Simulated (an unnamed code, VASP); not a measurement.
**Two plane-wave programs on Ti5Si**

The input INCAR:

```
SYSTEM = Ti5Si
PREC = Accurate
ENCUT = 520
EDIFF = 1E-6
ISMEAR = 0
SIGMA = 0.1
LREAL = .False.
LASPH = .True.
NELM = 60
ALGO = Fast
ISIF = 2
LWAVE = .False.
LCHARG = .True.
GGA = PE
LELF = .True.
LVHAR = .True.
NBANDS = 41
```

Contents of KPOINTS:

```
Automatic mesh
0
Gamma
  6 6 6
  0 0 0
```

The input POSCAR:

```
Ti5Si
1.0
    2.5881446878      1.4632273258      4.4483080099
   -2.5230840997      1.4504458811      4.4155398125
    0.0214612383     -2.8797452988      4.4207959760
Ti Si
5 1
Direct
    0.1536244382      0.1798274727      0.1474436636
    0.6026145207      0.3887407449      0.0293315758
   -0.0331386840      0.6294481188      0.4008227114
    0.8265757420      0.8522278747      0.8467902262
    0.4015611026     -0.0222253565      0.6210530498
    0.5150708304      0.4990478380      0.4830431954
```

Input for the unnamed code:

```yaml
crystal:
  lattice:
    - [2.5881446878, 1.4632273258, 4.4483080099]
    - [-2.5230840997, 1.4504458811, 4.4155398125]
    - [0.0214612383, -2.8797452988, 4.420795976]
  atoms:
    - { symbol: Ti, position: [0.1536244382, 0.1798274727, 0.1474436636] }
    - { symbol: Ti, position: [0.6026145207, 0.3887407449, 0.0293315758] }
    - { symbol: Ti, position: [-0.033138684, 0.6294481188, 0.4008227114] }
    - { symbol: Ti, position: [0.826575742, 0.8522278747, 0.8467902262] }
    - { symbol: Ti, position: [0.4015611026, -0.0222253565, 0.6210530498] }
    - { symbol: Si, position: [0.5150708304, 0.499047838, 0.4830431954] }
basis:
  ecutwfc: 420
kpoints:
  mp_grid: { grid: [6, 6, 6] }
hamiltonian:
  xc: pbe
scf:
  occupations: { method: gaussian, width: 0.1 }
output:
  forces: true
  stress: true
  eigenvalues: true
```

Change from the starting cell: kmesh displaced: [6, 6, 6] Gamma-centred.

Alike in both runs: task single point; functional PBE; k mesh 6 × 6 × 6; occupations gaussian, width 0.1 eV; no spin polarisation.

```csv
,VASP,unnamed code
version,VASP 6.6.1,unnamed code
potentials or method,"VASP PAW PBE potentials, release 64 (Ti_sv, Si)","scalar-relativistic, plane waves, PAW"
plane-wave cutoff (eV),520,420
valence electrons in the cell,64,64
```

```tsv
	VASP	unnamed code	unnamed code less VASP
gap on the k mesh at the Fermi level (eV)	none	none	-
pressure (GPa)	1.4	1.6	+0.17
traceless stress, the component that is largest in VASP (GPa)	2.25	2.28	+0.028
rms of the force components (eV/Å)	0.767	0.768	+0.0003
```

Atom by atom the forces differ by 0.002 eV/Å (rms over components). A gap of «none» marks a metal or a gap that the smearing closes.

Run times:

- unnamed code: 44 s of wall time on 1 thread of an Intel Xeon Platinum 8259CL (Skylake/Cascade Lake), started by `dft run input.yaml --threads 1 --pin off --max-ram 2560MiB --backend cpu --events-out ev --progress --plain --runs-dir out`.

Each run was timed once on a shared host, so it is rough. A time includes anything else that the run computed. The unnamed code was a development build. These times show the scale of the cost.
